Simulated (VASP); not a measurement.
Write the native input for VASP 6.6.1 that does the following.

```yaml
Task: single point
Functional: PBE
Potentials_or_basis: VASP PAW PBE potentials, release 64 (Ca_sv, Au, Ge_d)
Cutoff: 410 eV
k_mesh: 3 × 4 × 2
Occupations: gaussian, width 0.1 eV
Spin: no spin polarisation
Dipole_correction: no
Further_INCAR_settings: ALGO = Normal; EDIFF = 1e-06; NBANDS = 64
```

The structure of Ca2Ge4Au3 (a cell with a defect) lies in POSCAR:

```
Ca2Ge4Au3
1.0
   -2.1815220000      2.1811230000      5.0512910000
    4.3788170000      0.0101090000      0.0024530000
    2.2017390000      6.5715940000     -5.0547590000
Ca Au Ge
2 3 4
Direct
    0.9937645776      0.0087166907      0.0025096051
    0.5020827006      0.9904360583      0.5079281458
    0.1147385523      0.2588408428      0.6142966961
    0.6302291845      0.2349186669      0.1313416254
    0.8787406744      0.7489095060      0.3691679336
    0.0604866911      0.3767125247      0.3097469046
    0.5676823357      0.3837512266      0.8127671399
    0.4248547296      0.6187110315      0.1806692604
    0.9272918549      0.6126995457      0.6972476735
```

These files were run (other wordings do the same):

INCAR

```
PREC = Accurate
ENCUT = 410
EDIFF = 1E-6
ISMEAR = 0
SIGMA = 0.1
LREAL = F
LASPH = T
NELM = 120
ALGO = Normal
ISIF = 2
LWAVE = F
LCHARG = T
GGA = PE
LELF = T
LVHAR = T
NBANDS = 64
GGA_COMPAT = F
```

KPOINTS

```
regular mesh
0
Gamma
  3 4 2
```

Potentials or basis: VASP PAW PBE potentials, release 64 (Ca_sv, Au, Ge_d).

The run is started by

```bash
$ cat potpaw_PBE.64/Ca_sv/POTCAR potpaw_PBE.64/Au/POTCAR potpaw_PBE.64/Ge_d/POTCAR > POTCAR
$ mpirun -np 1 vasp_std > vasp.out
```

It gave:

* Pressure: 4.2 GPa
* Largest force: 1.825 eV/Å
* Band gap on the k mesh: zero (an odd number of electrons rules out a gap without spin polarisation)

Caveat: the k points lie up to 0.39 Å⁻¹ apart, too coarse for converged energies and pressures of a metal; spin-orbit coupling is left out, which moves the levels of the heavy elements; an odd number of electrons without spin polarisation forces a metal; a magnetic or distorted state may lie lower.

It took 2.2 min on 1 thread of Intel(R) Xeon(R) Processor (Emerald Rapids) (shared host), peak memory 0.31 GiB.
